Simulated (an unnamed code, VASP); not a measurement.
# Two plane-wave programs on OsClF

File POSCAR:

```
OsClF
1.0
    2.8176734360      0.0000000000      0.0000000000
   -1.4088367180      2.4401767751      0.0000000000
    0.0000000000      0.0000000000     31.0932803903
Os F Cl
1 1 1
Direct
    0.3333333333      0.6666666667      0.2930956126
    0.6666666667      0.3333333333      0.3456011013
    0.6666666667      0.3333333333      0.2296581095
```

Contents of INCAR.step1:

```
ALGO     = Normal         # electronic algorithm
DIPOL    = 0.5 0.5 0.289
EDIFF    = 1E-5           # SCF threshold, eV
ENCUT    = 520            # plane-wave cutoff, eV
GGA      = PE             # functional
GGA_COMPAT= False        
IDIPOL   = 3            
ISIF     = 2              # what is computed and relaxed
ISMEAR   = -1             # smearing method
KPAR     = 4            
LASPH    = True           # aspherical terms in the spheres
LDIPOL   = True         
LREAL    = False          # projectors in reciprocal space
LWAVE    = True           # write WAVECAR
NBANDS   = 18             # bands
NELM     = 120            # most SCF steps
NELMDL   = -8           
PREC     = Accurate       # precision mode
SIGMA    = 0.02           # smearing width, eV
```

Contents of INCAR.step2:

```
ALGO     = Normal         # electronic algorithm
DIPOL    = 0.5 0.5 0.289
EDIFF    = 1E-6           # SCF threshold, eV
ENCUT    = 520            # plane-wave cutoff, eV
GGA      = PE             # functional
GGA_COMPAT= False        
HFSCREEN = 0.2079         # screening, 1/A
IDIPOL   = 3            
ISIF     = 2              # what is computed and relaxed
ISMEAR   = -1             # smearing method
ISTART   = 1            
KPAR     = 4            
LASPH    = True           # aspherical terms in the spheres
LCHARG   = True           # write CHGCAR
LDIPOL   = True         
LHFCALC  = True           # exact exchange
LREAL    = False          # projectors in reciprocal space
LVACPOTAV= True         
LVHAR    = True         
LWAVE    = False          # write WAVECAR
NBANDS   = 18             # bands
NELM     = 120            # most SCF steps
PREC     = Accurate       # precision mode
PRECFOCK = Normal       
SIGMA    = 0.02           # smearing width, eV
```

Contents of KPOINTS:

```
k-points
0
Gamma
  9 9 1
```

Input for the unnamed code:

```yaml
crystal:
  lattice:
    - [2.817673436, 0.0, 0.0]
    - [-1.408836718, 2.4401767751, 0.0]
    - [0.0, 0.0, 31.0932803903]
  atoms:
    - { symbol: Os, position: [0.3333333333, 0.6666666667, 0.2930956126] }
    - { symbol: F, position: [0.6666666667, 0.3333333333, 0.3456011013] }
    - { symbol: Cl, position: [0.6666666667, 0.3333333333, 0.2296581095] }
  periodic: [true, true, false]
kpoints:
  mp_grid: { grid: [9, 9, 1] }
hamiltonian:
  xc: hse06
scf:
  occupations: { method: fermi_dirac, width: 0.02 }
  n_extra_bands: 4
output:
  forces: true
  stress: true
  eigenvalues: true
```

Alike in both runs: task single point; functional HSE06; k mesh 9 × 9 × 1; occupations fermi-dirac, width 0.02 eV; no spin polarisation.

|  | VASP | unnamed code |
| --- | --- | --- |
| version | VASP 6.6.1 | unnamed code |
| potentials or method | VASP PAW PBE potentials, release 64 (Os, F, Cl) | plane waves, PAW |
| plane-wave cutoff (eV) | 520 | 420 |
| valence electrons in the cell | 22 | 30 |

VASP gave:

* rms of the force components (eV/Å): 0.086

**Question.** What did the unnamed code give for the same quantities?

**Answer.** rms of the force components (eV/Å): 0.094.

Atom by atom the forces differ by 0.019 eV/Å (rms over components). VASP's potentials hold 22 valence electrons a cell and the unnamed code's 30, so a difference there can come from the potentials and not from the codes. The unnamed code's warnings: filled band counts differ across k points, stress exchange threshold loose, stress scf threshold loose.

Neither program's run includes spin-orbit coupling.

How long it took:

|  | unnamed code | VASP |
| --- | --- | --- |
| wall time | 82 s | not given |
| run on | 4 threads | 4 cores (one MPI rank each) |
| processor | Arm Neoverse V2 | Intel Xeon Platinum 8259CL (Skylake/Cascade Lake) |
| launch command | `dft run input.yaml --threads 4 --pin off --max-ram 5529MiB --backend cpu --events-out ev --progress --plain --runs-dir out` | `mpirun -np 4 vasp_std > vasp.out` |

Each time is that of a single run on a host shared with other jobs, which can slow it. A time includes anything else that the run computed. The unnamed code was a development build.
